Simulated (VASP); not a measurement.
# Ni (Im-3m) in VASP: further runs

Runs on Ni. Level: PBE. Tasks: single point.

Everything below comes from runs of VASP 6.6.1. Logs are shortened: lines on timing, memory, paths and dates and some standing lists are left out, and cuts for length are marked.

## Step 1: The cell of the first run

The structure is cubic, space group Im-3m (No. 229). The conventional cell has a = 2.756 Å, b = 2.756 Å, c = 2.756 Å, α = 90.00°, β = 90.00°, γ = 90.00°. Ni (site symmetry m-3m) has 14 Ni at 2.39 to 2.76 Å within 3.2 Å.

## Step 2: Single point, PBE

Input file INCAR:

```
SYSTEM = Ni
ALGO = Normal
EDIFF = 1E-6
ENCUT = 520
GGA = PE
ISIF = 2
ISMEAR = -1
LASPH = .True.
LCHARG = .False.
LREAL = .False.
LWAVE = .False.
NBANDS = 11
NELM = 60
PREC = Accurate
SIGMA = 0.06122561905347299
```

Input file KPOINTS:

```
k-points
0
Gamma
  55 55 55
  0 0 0
```

Input file POSCAR:

```
Ni
1.0
   -1.3779031377      1.3779031377      1.3779031377
    1.3779031377     -1.3779031377      1.3779031377
    1.3779031377      1.3779031377     -1.3779031377
Ni
1
Direct
    0.0000000000      0.0000000000      0.0000000000
```

Potentials or basis: VASP PAW PBE potentials, release 64 (Ni).

Run with:

```
$ cat potpaw_PBE.64/Ni/POTCAR > POTCAR
$ mpirun -np 1 vasp_std > vasp.out
```

OUTCAR:

```text
SYSTEM = Ni
   EDIFF = 1E-6
   ENCUT = 520
   GGA = PE
   ISIF = 2
   ISMEAR = -1
   LASPH = .True.
   LREAL = .False.
   NELM = 60
   PREC = Accurate

 ion  position               nearest neighbor table
   1  0.000  0.000  0.000-

  LATTYP: Found a body centered cubic cell.
 ALAT       =     2.7558062754

  Lattice vectors:

 A1 = (  -1.3779031377,   1.3779031377,   1.3779031377)
 A2 = (   1.3779031377,  -1.3779031377,   1.3779031377)
 A3 = (   1.3779031377,   1.3779031377,  -1.3779031377)

Analysis of symmetry for initial positions (statically):
=====================================================================
 Subroutine PRICEL returns:
 Original cell was already a primitive cell.

 Routine SETGRP: Setting up the symmetry group for a
 body centered cubic supercell.

 Subroutine GETGRP returns: Found 48 space group operations
 (whereof 48 operations were pure point group operations)
 out of a pool of 48 trial point group operations.

The static configuration has the point symmetry O_h .

Analysis of symmetry for dynamics (positions and initial velocities):
=====================================================================
 Subroutine PRICEL returns:
 Original cell was already a primitive cell.

 Routine SETGRP: Setting up the symmetry group for a
 body centered cubic supercell.

 Subroutine GETGRP returns: Found 48 space group operations
 (whereof 48 operations were pure point group operations)
 out of a pool of 48 trial point group operations.

The dynamic configuration has the point symmetry O_h .

 Subroutine INISYM returns: Found 48 space group operations
 (whereof 48 operations are pure point group operations),
 and found     1 'primitive' translations

----------------------------------------------------------------------------------------

                                     Primitive cell

  volume of cell :      10.4644

  direct lattice vectors                    reciprocal lattice vectors
    -1.377903138  1.377903138  1.377903138     0.000000000  0.362870209  0.362870209
     1.377903138 -1.377903138  1.377903138     0.362870209  0.000000000  0.362870209
     1.377903138  1.377903138 -1.377903138     0.362870209  0.362870209  0.000000000

  length of vectors
     2.386598242  2.386598242  2.386598242     0.513175971  0.513175971  0.513175971

  position of ions in fractional coordinates (direct lattice)
[... 76 lines left out ...]
   NELM   =     60;   NELMIN=  2; NELMDL= -5     # of ELM steps
   EDIFF  = 0.1E-05   stopping-criterion for ELM
   LREAL  =      F    real-space projection
   EDIFFG = 0.1E-04   stopping-criterion for IOM
   NSW    =      0    number of steps for IOM
   IBRION =     -1    ionic relax: 0-MD 1-quasi-New 2-CG
   NFREE  =      0    steps in history (QN), initial steepest desc. (CG)
   ISIF   =      2    stress and relaxation
   ISYM   =      2    0-nonsym 1-usesym 2-fastsym
   POTIM  = 0.5000    time-step for ionic-motion
   TEBEG  =    0.0;   TEEND  =   0.0 temperature during run
   PSTRESS=    0.0 pullay stress
   NELECT =      10.0000    total number of electrons
   NUPDOWN=      -1.0000    fix difference up-down
   EMIN   =  10.00;   EMAX   =-10.00  energy-range for DOS
   EFERMI =   0.00;   METHOD = LEGACY
   ISMEAR =    -1;   SIGMA  =   0.06  broadening in eV -4-tet -1-fermi 0-gaus
   EFERMI_NEDOS =   21; number of points for ismear=-14 and -15
   IALGO  =     38    algorithm
   IMIX   =      4    mixing-type and parameters
     AMIX     =   0.40;   BMIX     =  1.00
     AMIX_MAG =   1.60;   BMIX_MAG =  1.00
  volume/ion in A,a.u.               =      10.46        70.62
  Fermi-wavevector in a.u.,A,eV,Ry     =   1.612511  3.047205 35.377777  2.600193
  Thomas-Fermi vector in A             =   2.707730
   LORBIT       =      0    0 simple, 1 ext, 2 COOP (PROOUT), +10 PAW based schemes
   GGA     = PE    functional components
   LHFCALC =     F    Hartree Fock is set to
   AEXX    =    0.0000 exact exchange contribution
   IVDW    =     0    specifies the selected vdW correction
   LEPSILON=     F    determine dielectric tensor
   LRPA    =     F    only Hartree local field effects (RPA)
 non-spin polarized calculation
  energy-cutoff  :      520.00
  volume of cell :       10.46
 maximum number of plane-waves:       321
 NGX is ok and might be reduce to    18
   NGX =  9   NGY =  9   NGZ =  9

 number of electron      10.0000010 magnetization

 Free energy of the ion-electron system (eV)
  ---------------------------------------------------
  ext. energy  EPLUGINS =         0.00000000
  ---------------------------------------------------
  free energy    TOTEN  =        -5.36157714 eV

  energy without entropy =       -5.33758818  energy(sigma->0) =       -5.34958266

 E-fermi :   9.7345     XC(G=0): -13.4825

 val. band max:        9.7343761771   @ k =  -0.4182  -0.4364   0.0909
 cond. band min:       9.7346180120   @ k =  -0.3818   0.4909   0.0727
 fundamental gap:      0.0002418350
 Fermi energy:         9.7345172489

 k-point     1 :       0.0000    0.0000    0.0000
  band No.  band energies     occupation
      1       0.6441      2.00000
      2       7.7419      2.00000
      3       7.7419      2.00000
      4       7.7419      2.00000
      5       9.1437      1.99987
      6       9.1437      1.99987
      7      36.6245      0.00000
      8      36.6245      0.00000
      9      36.6245      0.00000
     10      41.8070      0.00000
     11      41.8070      0.00000
[... 309 lines left out ...]
 k-point    24 :       0.4182    0.0000    0.0000
  band No.  band energies     occupation
      1       5.0452      2.00000
      2       6.8025      2.00000
      3       8.9346      2.00000
      4       9.2158      1.99958
      5       9.2977      1.99841
      6       9.9751      0.03856
      7      18.3430      0.00000
      8      29.5885      0.00000
      9      30.9665      0.00000
     10      34.3283      0.00000
     11      37.9808      0.00000

 [... further k-points ...]
[... 5 lines left out ...]
  --------------------------------------------------------------------------------------
  -------------------------------------------------------------------------------------
  Total        0.5680938      0.5680938      0.5680938      0.0000000      0.0000000      0.0000000
  in kB       86.9790266     86.9790266     86.9790266      0.0000000      0.0000000      0.0000000
  external PRESSURE =      86.9790266 kB  Pullay stress =       0.0000000 kB

 VOLUME and BASIS-vectors are now :
 -----------------------------------------------------------------------------
  energy-cutoff  :      520.00
  volume of cell :       10.46
      direct lattice vectors                 reciprocal lattice vectors
    -1.377903138  1.377903138  1.377903138     0.000000000  0.362870209  0.362870209
     1.377903138 -1.377903138  1.377903138     0.362870209  0.000000000  0.362870209
     1.377903138  1.377903138 -1.377903138     0.362870209  0.362870209  0.000000000

 POSITION                                       TOTAL-FORCE (eV/Angst)
 -----------------------------------------------------------------------------------
      0.00000      0.00000      0.00000         0.000000      0.000000     -0.000000
 -----------------------------------------------------------------------------------
    total drift:                                0.000000      0.000000      0.000000

  FREE ENERGIE OF THE ION-ELECTRON SYSTEM (eV)
  ---------------------------------------------------
  free  energy   TOTEN  =        -5.3615771386 eV

  energy  without entropy=       -5.3375881761  energy(sigma->0) =       -5.34958266
```

It took 2.4 min on 1 thread of Intel Xeon 6975P-C (Granite Rapids), shared host; peak memory 0.59 GiB.

Results:

```yaml
Free_energy: -5.3616 eV
Pressure: 8.7 GPa
Band_gap_on_the_k_mesh: zero (band 5 reaches 10.15 eV, above the bottom of band 6 at 9.07 eV)
```

Caveat: the run has no spin polarisation.

## Step 3: Single point, PBE

This run uses another cell than the first one, of 10.68 Å³/atom, 1.021 times its volume.

Input file INCAR:

```
SYSTEM = Ni
PREC     = Accurate       ! precision mode
ENCUT    = 520            ! plane-wave cutoff, eV
EDIFF    = 1E-7           ! SCF threshold, eV
ISMEAR   = -1             ! smearing method
SIGMA    = 0.06122561905347299 ! smearing width, eV
LREAL    = .False.        ! projectors in reciprocal space
LASPH    = .True.         ! aspherical terms in the spheres
NELM     = 100            ! most SCF steps
ALGO     = Normal         ! electronic algorithm
ISIF     = 2              ! what is computed and relaxed
LWAVE    = .False.        ! write WAVECAR
LCHARG   = .False.        ! write CHGCAR
GGA      = PE             ! functional
NBANDS   = 11             ! bands
```

Input file KPOINTS:

```
regular mesh
0
Gamma
  55 55 55
  0 0 0
```

Input file POSCAR:

```
Ni
1.0
   -1.3874062183      1.3874062183      1.3874062183
    1.3874062183     -1.3874062183      1.3874062183
    1.3874062183      1.3874062183     -1.3874062183
Ni
1
Direct
    0.0000000000      0.0000000000      0.0000000000
```

Potentials or basis: VASP PAW PBE potentials, release 64 (Ni).

Run with:

```
$ cat potpaw_PBE.64/Ni/POTCAR > POTCAR
$ mpirun -np 1 vasp_std > vasp.out
```

OUTCAR:

```text
SYSTEM = Ni
   PREC = Accurate
   ENCUT = 520
   EDIFF = 1E-7
   ISMEAR = -1
   LREAL = .False.
   LASPH = .True.
   NELM = 100
   ISIF = 2
   GGA = PE

 ion  position               nearest neighbor table
   1  0.000  0.000  0.000-

  LATTYP: Found a body centered cubic cell.
 ALAT       =     2.7748124366

  Lattice vectors:

 A1 = (  -1.3874062183,   1.3874062183,   1.3874062183)
 A2 = (   1.3874062183,  -1.3874062183,   1.3874062183)
 A3 = (   1.3874062183,   1.3874062183,  -1.3874062183)

Analysis of symmetry for initial positions (statically):
=====================================================================
 Subroutine PRICEL returns:
 Original cell was already a primitive cell.

 Routine SETGRP: Setting up the symmetry group for a
 body centered cubic supercell.

 Subroutine GETGRP returns: Found 48 space group operations
 (whereof 48 operations were pure point group operations)
 out of a pool of 48 trial point group operations.

The static configuration has the point symmetry O_h .

Analysis of symmetry for dynamics (positions and initial velocities):
=====================================================================
 Subroutine PRICEL returns:
 Original cell was already a primitive cell.

 Routine SETGRP: Setting up the symmetry group for a
 body centered cubic supercell.

 Subroutine GETGRP returns: Found 48 space group operations
 (whereof 48 operations were pure point group operations)
 out of a pool of 48 trial point group operations.

The dynamic configuration has the point symmetry O_h .

 Subroutine INISYM returns: Found 48 space group operations
 (whereof 48 operations are pure point group operations),
 and found     1 'primitive' translations

----------------------------------------------------------------------------------------

                                     Primitive cell

  volume of cell :      10.6825
[... 106 lines left out ...]
     AMIX     =   0.40;   BMIX     =  1.00
     AMIX_MAG =   1.60;   BMIX_MAG =  1.00
  volume/ion in A,a.u.               =      10.68        72.09
  Fermi-wavevector in a.u.,A,eV,Ry     =   1.601467  3.026333 34.894794  2.564695
  Thomas-Fermi vector in A             =   2.698440
   LORBIT       =      0    0 simple, 1 ext, 2 COOP (PROOUT), +10 PAW based schemes
   GGA     = PE    functional components
   LHFCALC =     F    Hartree Fock is set to
   AEXX    =    0.0000 exact exchange contribution
   IVDW    =     0    specifies the selected vdW correction
   LEPSILON=     F    determine dielectric tensor
   LRPA    =     F    only Hartree local field effects (RPA)
 non-spin polarized calculation
  energy-cutoff  :      520.00
  volume of cell :       10.68
 maximum number of plane-waves:       321
 NGX is ok and might be reduce to    18
   NGX =  9   NGY =  9   NGZ =  9

 number of electron      10.0000000 magnetization

 number of electron       9.9999999 magnetization

 Free energy of the ion-electron system (eV)
  ---------------------------------------------------
  ext. energy  EPLUGINS =         0.00000000
  ---------------------------------------------------
  free energy    TOTEN  =        -5.37013955 eV

  energy without entropy =       -5.34538332  energy(sigma->0) =       -5.35776143

 E-fermi :   9.4324     XC(G=0): -13.3594

 val. band max:        9.4321170544   @ k =  -0.3818   0.4000   0.1818
 cond. band min:       9.4328544134   @ k =  -0.3818   0.4364   0.2727
 fundamental gap:      0.0007373590
 Fermi energy:         9.4324372344

 k-point     1 :       0.0000    0.0000    0.0000
  band No.  band energies     occupation
      1       0.4889      2.00000
      2       7.4987      2.00000
      3       7.4987      2.00000
      4       7.4987      2.00000
      5       8.8603      1.99983
      6       8.8603      1.99983
      7      36.1092      0.00000
      8      36.1092      0.00000
      9      36.1092      0.00000
     10      41.1470      0.00000
     11      41.1470      0.00000
[... 309 lines left out ...]
 k-point    24 :       0.4182    0.0000    0.0000
  band No.  band energies     occupation
      1       4.8630      2.00000
      2       6.5884      2.00000
      3       8.6622      1.99999
      4       8.9381      1.99938
      5       9.0083      1.99804
      6       9.6645      0.04416
      7      17.8761      0.00000
      8      29.0969      0.00000
      9      30.3444      0.00000
     10      33.7199      0.00000
     11      37.2639      0.00000

 [... further k-points ...]
[... 5 lines left out ...]
  --------------------------------------------------------------------------------------
  -------------------------------------------------------------------------------------
  Total        0.2677781      0.2677781      0.2677781     -0.0000000      0.0000000      0.0000000
  in kB       40.1619463     40.1619463     40.1619463     -0.0000000      0.0000000      0.0000000
  external PRESSURE =      40.1619463 kB  Pullay stress =       0.0000000 kB

 VOLUME and BASIS-vectors are now :
 -----------------------------------------------------------------------------
  energy-cutoff  :      520.00
  volume of cell :       10.68
      direct lattice vectors                 reciprocal lattice vectors
    -1.387406218  1.387406218  1.387406218     0.000000000  0.360384719  0.360384719
     1.387406218 -1.387406218  1.387406218     0.360384719  0.000000000  0.360384719
     1.387406218  1.387406218 -1.387406218     0.360384719  0.360384719  0.000000000

 POSITION                                       TOTAL-FORCE (eV/Angst)
 -----------------------------------------------------------------------------------
      0.00000      0.00000      0.00000         0.000000     -0.000000      0.000000
 -----------------------------------------------------------------------------------
    total drift:                                0.000000      0.000000      0.000000

  FREE ENERGIE OF THE ION-ELECTRON SYSTEM (eV)
  ---------------------------------------------------
  free  energy   TOTEN  =        -5.3701395456 eV

  energy  without entropy=       -5.3453833183  energy(sigma->0) =       -5.35776143
```

stdout:

```text
POSCAR found type information on POSCAR Ni
 POSCAR found :  1 types and       1 ions
 scaLAPACK will be used
 LDA part: xc-table for (Slater+PW92), standard interpolation
 POSCAR, INCAR and KPOINTS ok, starting setup
 FFT: planning ... GRIDC
 FFT: planning ... GRID_SOFT
 FFT: planning ... GRID
 WAVECAR not read
 entering main loop
```

Wall time 2.7 min (1 thread of Intel Xeon 6975P-C (Granite Rapids), shared host); peak memory 0.59 GiB.

Results:

- Free energy: -5.3701 eV
- Pressure: 4.0 GPa
- Band gap on the k mesh: zero (band 5 reaches 9.84 eV, above the bottom of band 6 at 8.79 eV)

Levels at points of the mesh, in eV from the Fermi level:
```tsv
k point	band 3	band 4	band 5	band 6	band 7	band 8
(0.00, 0.00, 0.00)	-1.93	-1.93	-0.57	-0.57	26.68	26.68
```

Caveat: the run has no spin polarisation.
